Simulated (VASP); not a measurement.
# MgO (Fm-3m) in VASP: a series of runs

Runs on MgO. Level: LDA. Tasks: elastic constants.

All numbers are computed with VASP 6.6.1; they aren't measurements. Logs are shortened: lines on timing, memory, paths and dates and some standing lists are left out, and cuts for length are marked.

**1. The cell of the first run**

Symmetry: Fm-3m, No. 225, cubic system. Conventional cell: a = 4.129 Å, b = 4.129 Å, c = 4.129 Å, α = 90.00°, β = 90.00°, γ = 90.00°. Within 2.7 Å of Mg (site symmetry m-3m) lie 6 O at 2.06 Å. Within 2.7 Å of O (site symmetry m-3m) lie 6 Mg at 2.06 Å.

**2. Elastic constants, LDA**

Input file INCAR:

```
SYSTEM = MgO
PREC     = Accurate       ! precision mode
ENCUT    = 600            ! plane-wave cutoff, eV
EDIFF    = 1E-8           ! SCF threshold, eV
ISMEAR   = 0              ! smearing method
SIGMA    = 0.01           ! smearing width, eV
LREAL    = .FALSE.        ! projectors in reciprocal space
LASPH    = .TRUE.         ! aspherical terms in the spheres
NELM     = 100            ! most SCF steps
ALGO     = Normal         ! electronic algorithm
ISIF     = 3              ! what is computed and relaxed
LWAVE    = .FALSE.        ! write WAVECAR
LCHARG   = .FALSE.        ! write CHGCAR
IBRION   = 6              ! ionic algorithm
NFREE    = 2            
POTIM    = 0.015          ! step
NSW      = 1              ! ionic steps
```

Input file KPOINTS:

```
Automatic mesh
0
G
  10 10 10
  0 0 0
```

Input file POSCAR:

```
MgO
1.0
    0.0000000000      2.0642571777      2.0642571777
    2.0642571777      0.0000000000      2.0642571777
    2.0642571777      2.0642571777      0.0000000000
Mg O
1 1
Direct
    0.0000000000      0.0000000000      0.0000000000
    0.5000000000      0.5000000000      0.5000000000
```

Potentials or basis: VASP PAW LDA potentials, release 64 (Mg, O).

The run is started by

```bash
$ cat potpaw_LDA.64/Mg/POTCAR potpaw_LDA.64/O/POTCAR > POTCAR
$ mpirun -np 1 vasp_std > vasp.out
```

OUTCAR:

```text
SYSTEM = MgO
   PREC = Accurate
   ENCUT = 600
   EDIFF = 1E-8
   ISMEAR = 0
   LREAL = .FALSE.
   LASPH = .TRUE.
   NELM = 100
   ISIF = 3
   IBRION = 6
   NFREE = 2
   POTIM = 0.015
   NSW = 1

 ion  position               nearest neighbor table
   1  0.000  0.000  0.000-   2 2.06   2 2.06   2 2.06   2 2.06   2 2.06   2 2.06
   2  0.500  0.500  0.500-   1 2.06   1 2.06   1 2.06   1 2.06   1 2.06   1 2.06

  LATTYP: Found a face centered cubic cell.
 ALAT       =     4.1285143554

  Lattice vectors:

 A1 = (   0.0000000000,   2.0642571777,   2.0642571777)
 A2 = (   2.0642571777,   0.0000000000,   2.0642571777)
 A3 = (   2.0642571777,   2.0642571777,   0.0000000000)

Analysis of symmetry for initial positions (statically):
=====================================================================
 Subroutine PRICEL returns:
 Original cell was already a primitive cell.

 Routine SETGRP: Setting up the symmetry group for a
 face centered cubic supercell.

 Subroutine GETGRP returns: Found 48 space group operations
 (whereof 48 operations were pure point group operations)
 out of a pool of 48 trial point group operations.

The static configuration has the point symmetry O_h .

Analysis of symmetry for dynamics (positions and initial velocities):
=====================================================================
 Subroutine PRICEL returns:
 Original cell was already a primitive cell.

 Routine SETGRP: Setting up the symmetry group for a
 face centered cubic supercell.

 Subroutine GETGRP returns: Found 48 space group operations
 (whereof 48 operations were pure point group operations)
 out of a pool of 48 trial point group operations.

The dynamic configuration has the point symmetry O_h .

 Subroutine INISYM returns: Found 48 space group operations
 (whereof 48 operations are pure point group operations),
 and found     1 'primitive' translations

----------------------------------------------------------------------------------------

                                     Primitive cell

  volume of cell :      17.5923

  direct lattice vectors                    reciprocal lattice vectors
     0.000000000  2.064257178  2.064257178    -0.242217881  0.242217881  0.242217881
     2.064257178  0.000000000  2.064257178     0.242217881 -0.242217881  0.242217881
     2.064257178  2.064257178  0.000000000     0.242217881  0.242217881 -0.242217881

  length of vectors
     2.919300497  2.919300497  2.919300497     0.419533677  0.419533677  0.419533677

  position of ions in fractional coordinates (direct lattice)
     0.000000000  0.000000000  0.000000000
     0.500000000  0.500000000  0.500000000

  ion indices of the primitive-cell ions
   primitive index   ion index
                 1           1
                 2           2

----------------------------------------------------------------------------------------

 KPOINTS: Automatic mesh

Automatic generation of k-mesh.
 Grid dimensions read from file:
 generate k-points for:   10   10   10

 Generating k-lattice:

  Cartesian coordinates                     Fractional coordinates (reciprocal lattice)
    -0.024221788  0.024221788  0.024221788     0.100000000  0.000000000  0.000000000
     0.024221788 -0.024221788  0.024221788     0.000000000  0.100000000  0.000000000
     0.024221788  0.024221788 -0.024221788     0.000000000  0.000000000  0.100000000

  Length of vectors
     0.041953368  0.041953368  0.041953368

  Shift w.r.t. Gamma in fractional coordinates (k-lattice)
     0.000000000  0.000000000  0.000000000

 Subroutine IBZKPT returns following result:
 ===========================================

 Found     47 irreducible k-points:

 Following reciprocal coordinates:
            Coordinates               Weight
  0.000000  0.000000  0.000000      1.000000
  0.100000  0.000000  0.000000      8.000000
[... 57 lines left out ...]
   EFERMI_NEDOS =   21; number of points for ismear=-14 and -15
   IALGO  =     38    algorithm
   IMIX   =      4    mixing-type and parameters
     AMIX     =   0.40;   BMIX     =  1.00
     AMIX_MAG =   1.60;   BMIX_MAG =  1.00
  volume/ion in A,a.u.               =       8.80        59.36
  Fermi-wavevector in a.u.,A,eV,Ry     =   1.258919  2.379011 21.563552  1.584876
  Thomas-Fermi vector in A             =   2.392504
   LORBIT       =      0    0 simple, 1 ext, 2 COOP (PROOUT), +10 PAW based schemes
   GGA     = CA    functional components
   LHFCALC =     F    Hartree Fock is set to
   AEXX    =    0.0000 exact exchange contribution
   IVDW    =     0    specifies the selected vdW correction
   LEPSILON=     F    determine dielectric tensor
   LRPA    =     F    only Hartree local field effects (RPA)
 finite differences with symmetry
 non-spin polarized calculation
 Gauss-broadening in eV      SIGMA  =   0.01
  energy-cutoff  :      600.00
  volume of cell :       17.59
 maximum number of plane-waves:       600
   NGX = 11   NGY = 11   NGZ = 11

--------------------------------------- Ionic step        1  -------------------------------------------

 number of electron       7.9999997 magnetization

 Free energy of the ion-electron system (eV)
  ---------------------------------------------------
  ext. energy  EPLUGINS =         0.00000000
  ---------------------------------------------------
  free energy    TOTEN  =       -13.44711571 eV

  energy without entropy =      -13.44711571  energy(sigma->0) =      -13.44711571

------------------------ aborting loop because EDIFF is reached ----------------------------------------

  FORCE on cell =-STRESS in cart. coord.  units (eV):
  Direction    XX          YY          ZZ          XY          YZ          ZX
  --------------------------------------------------------------------------------------
  -------------------------------------------------------------------------------------
  Total        0.2240837      0.2240837      0.2240837     -0.0000000      0.0000000     -0.0000000
  in kB       20.4079492     20.4079492     20.4079492     -0.0000000      0.0000000     -0.0000000
  external PRESSURE =      20.4079492 kB  Pullay stress =       0.0000000 kB
[... 89 lines left out ...]
  FREE ENERGIE OF THE ION-ELECTRON SYSTEM (eV)
  ---------------------------------------------------
  free  energy   TOTEN  =       -13.4390047742 eV

  energy  without entropy=      -13.4390047742  energy(sigma->0) =      -13.43900477

[... ionic steps 4 to 14 ...]

--------------------------------------- Ionic step       15  -------------------------------------------

 number of electron       7.9999997 magnetization

------------------------ aborting loop because EDIFF is reached ----------------------------------------
[... 67 lines left out ...]
--------------------------------------- Ionic step       17  -------------------------------------------

 number of electron       7.9999999 magnetization

 Free energy of the ion-electron system (eV)
  ---------------------------------------------------
  ext. energy  EPLUGINS =         0.00000000
  ---------------------------------------------------
  free energy    TOTEN  =       -13.44635792 eV

  energy without entropy =      -13.44635792  energy(sigma->0) =      -13.44635792

 E-fermi :   3.4162     XC(G=0): -11.8847

 val. band max:        3.3497822758   @ k =   0.0000   0.0000   0.0000
 cond. band min:       8.6161906297   @ k =   0.0000   0.0000   0.0000
 fundamental gap:      5.2664083539
 Fermi energy:         3.4162102847

 k-point     1 :       0.0000    0.0000    0.0000
  band No.  band energies     occupation
      1     -13.9780      2.00000
      2       3.3495      2.00000
      3       3.3498      2.00000
      4       3.3498      2.00000
      5       8.6162      0.00000
      6      19.2035      0.00000
      7      19.2041      0.00000
      8      19.2041      0.00000
[... 243 lines left out ...]
 k-point    24 :       0.4000    0.3000    0.0000
  band No.  band energies     occupation
      1     -12.5325      2.00000
      2      -0.4808      2.00000
      3       1.9294      2.00000
      4       2.1701      2.00000
      5      13.1886      0.00000
      6      13.6455      0.00000
      7      17.3177      0.00000
      8      22.0044      0.00000

 [... further k-points ...]
[... 5 lines left out ...]
  --------------------------------------------------------------------------------------
  -------------------------------------------------------------------------------------
  Total        0.2344543      0.2233041      0.2233041      0.0000000      0.0000000      0.0000000
  in kB       21.3524367     20.3369511     20.3369511      0.0000000      0.0000000      0.0000000
  external PRESSURE =      20.6754463 kB  Pullay stress =       0.0000000 kB
[... 17 lines left out ...]
  FREE ENERGIE OF THE ION-ELECTRON SYSTEM (eV)
  ---------------------------------------------------
  free  energy   TOTEN  =       -13.4463579216 eV

  energy  without entropy=      -13.4463579216  energy(sigma->0) =      -13.44635792

 INTERNAL STRAIN TENSORS FROM STRAINED CELLS
 ============================================

 INTERNAL STRAIN TENSOR FOR ION    1 for displacements in x,y,z  (eV/Angst):
          X           Y           Z          XY          YZ          ZX
  --------------------------------------------------------------------------------
  x     0.00000     0.00000     0.00000    -0.00000     0.00000    -0.00000
  y    -0.00000     0.00000    -0.00000     0.00000     0.00000    -0.00000
  z     0.00000    -0.00000    -0.00000    -0.00000     0.00000     0.00000

 INTERNAL STRAIN TENSORS FROM DISPLACED ATOMS
 ============================================

 INTERNAL STRAIN TENSOR FOR ION    1 for displacements in x,y,z  (eV/Angst):
          X           Y           Z          XY          YZ          ZX
  --------------------------------------------------------------------------------
  x     0.00000     0.00000     0.00000     0.00000     0.00000     0.00000
  y     0.00000     0.00000     0.00000     0.00000     0.00000     0.00000
  z     0.00000     0.00000     0.00000     0.00000     0.00000     0.00000

 INTERNAL STRAIN TENSOR FOR ION    2 for displacements in x,y,z  (eV/Angst):
          X           Y           Z          XY          YZ          ZX
  --------------------------------------------------------------------------------
  x     0.00000     0.00000     0.00000     0.00000     0.00000     0.00000
  y     0.00000     0.00000     0.00000     0.00000     0.00000     0.00000
  z     0.00000     0.00000     0.00000     0.00000     0.00000     0.00000

 Eigenvectors and eigenvalues of the dynamical matrix
 ----------------------------------------------------

   1 f  =   13.078372 THz    82.173834 2PiTHz  436.247527 cm-1    54.087776 meV
             X         Y         Z           dx          dy          dz
      0.000000  0.000000  0.000000    -0.009585    0.020077   -0.629890
      2.064257  2.064257  2.064257     0.011807   -0.024730    0.775882
[... 21 lines left out ...]
   6 f/i=    0.003789 THz     0.023808 2PiTHz    0.126394 cm-1     0.015671 meV
             X         Y         Z           dx          dy          dz
      0.000000  0.000000  0.000000    -0.205789    0.743988    0.082920
      2.064257  2.064257  2.064257    -0.167067    0.603998    0.067318

--------------------------------------------------------------------------------------------------------

 ELASTIC MODULI CONTR FROM IONIC RELAXATION (kBar)
 Direction    XX          YY          ZZ          XY          YZ          ZX
 --------------------------------------------------------------------------------
 XX           0.0000      0.0000      0.0000      0.0000      0.0000      0.0000
 YY           0.0000      0.0000      0.0000      0.0000      0.0000      0.0000
 ZZ           0.0000      0.0000      0.0000      0.0000      0.0000      0.0000
 XY           0.0000      0.0000      0.0000      0.0000      0.0000      0.0000
 YZ           0.0000      0.0000      0.0000      0.0000      0.0000      0.0000
 ZX           0.0000      0.0000      0.0000      0.0000      0.0000      0.0000
 --------------------------------------------------------------------------------

 TOTAL ELASTIC MODULI (kBar)
 Direction    XX          YY          ZZ          XY          YZ          ZX
 --------------------------------------------------------------------------------
 XX        3606.5692    977.6910    977.6910      0.0000      0.0000     -0.0000
 YY         977.6910   3606.5692    977.6910     -0.0000     -0.0000     -0.0000
 ZZ         977.6910    977.6910   3606.5692      0.0000      0.0000      0.0000
 XY           0.0000     -0.0000      0.0000   1582.9727      0.0000      0.0000
 YZ           0.0000     -0.0000      0.0000      0.0000   1582.9727      0.0000
 ZX          -0.0000     -0.0000      0.0000      0.0000      0.0000   1582.9727
 --------------------------------------------------------------------------------
```

Run time: 4.4 min. Hardware: 1 thread of Intel Xeon 8259CL, shared host; peak memory 0.22 GiB.

Results:

```
Elastic constants C11, C12, C44                         : 363, 100, 158 GPa
Voigt bulk modulus                                      : 187 GPa
Highest phonon frequency at Γ, LO-TO splitting left out : 436 cm⁻¹
```

Phonon frequencies in cm⁻¹ (negative: imaginary):
| q point | frequencies |
| --- | --- |
| (0.000, 0.000, 0.000) | 0 0 0 436 436 436 |

Elastic tensor in Voigt notation (GPa, in the Cartesian axes of the cell as first typed):
```
363 100 100   0   0   0
100 363 100   0   0   0
100 100 363   0   0   0
  0   0   0 158   0   0
  0   0   0   0 158   0
  0   0   0   0   0 158
```

Clamped-ion elastic tensor (GPa):
```
363 100 100   0   0   0
100 363 100   0   0   0
100 100 363   0   0   0
  0   0   0 158   0   0
  0   0   0   0 158   0
  0   0   0   0   0 158
```

On the elastic constants: the cell is under a pressure of 2.0 GPa, the mean of the first three numbers on the first "in kB" line of OUTCAR. By convention, VASP's IBRION = 6 tables give the curvature of the energy in logarithmic strain, while the moduli and stability follow from the slopes of stress against strain. In a stressed cell the two differ by the pressure in the nine constants of the upper-left block (C11, C12, …, C33). So 2.0 GPa was added to those nine, and the others, such as C44, are unchanged. That makes C11 363 GPa in place of 361, and the Voigt bulk modulus 187 GPa in place of 185. The table in the OUTCAR excerpt is as VASP printed it.

Caveat: the cell is under stress, which shifts elastic constants.

**3. Elastic constants, LDA**

This run uses another cell than the first one, of 8.89 Å³/atom.

Input file INCAR:

```
SYSTEM = MgO
  PREC = Accurate
  ENCUT = 600
  EDIFF = 1E-8
  ISMEAR = 0
  SIGMA = 0.01
  LREAL = .False.
  LASPH = .True.
  NELM = 100
  ALGO = Normal
  ISIF = 3
  LWAVE = .False.
  LCHARG = .False.
  GGA = CA
  IBRION = 6
  NFREE = 2
  POTIM = 0.015
  NSW = 1
```

Input file KPOINTS:

```
regular mesh
0
Gamma
  10 10 10
  0 0 0
```

Input file POSCAR:

```
MgO
1.0
    0.0000000000      2.0717114492      2.0717114492
    2.0717114492      0.0000000000      2.0717114492
    2.0717114492      2.0717114492      0.0000000000
Mg O
1 1
Direct
    0.0000000000      0.0000000000      0.0000000000
    0.5000000000      0.5000000000      0.5000000000
```

Potentials or basis: VASP PAW LDA potentials, release 64 (Mg, O).

The run is started by

```bash
$ cat potpaw_LDA.64/Mg/POTCAR potpaw_LDA.64/O/POTCAR > POTCAR
$ mpirun -np 1 vasp_std > vasp.out
```

Wall time 4.6 min (1 thread of Intel Xeon 8259CL, shared host); peak memory 0.22 GiB.

The run converged. Its results:

| Item | Value |
| --- | --- |
| Elastic constants C11, C12, C44 | 344, 97, 157 GPa |
| Voigt bulk modulus | 179 GPa |
| Highest phonon frequency at Γ, LO-TO splitting left out | 426 cm⁻¹ |

Phonon frequencies in cm⁻¹ (negative: imaginary):
```csv
q point,frequencies
"(0.000, 0.000, 0.000)",0 0 0 426 426 426
```

Elastic tensor in Voigt notation (GPa, in the Cartesian axes of the cell as first typed):
```
344  97  97   0   0   0
 97 344  97   0   0   0
 97  97 344   0   0   0
  0   0   0 157   0   0
  0   0   0   0 157   0
  0   0   0   0   0 157
```

Clamped-ion elastic tensor (GPa):
```
344  97  97   0   0   0
 97 344  97   0   0   0
 97  97 344   0   0   0
  0   0   0 157   0   0
  0   0   0   0 157   0
  0   0   0   0   0 157
```
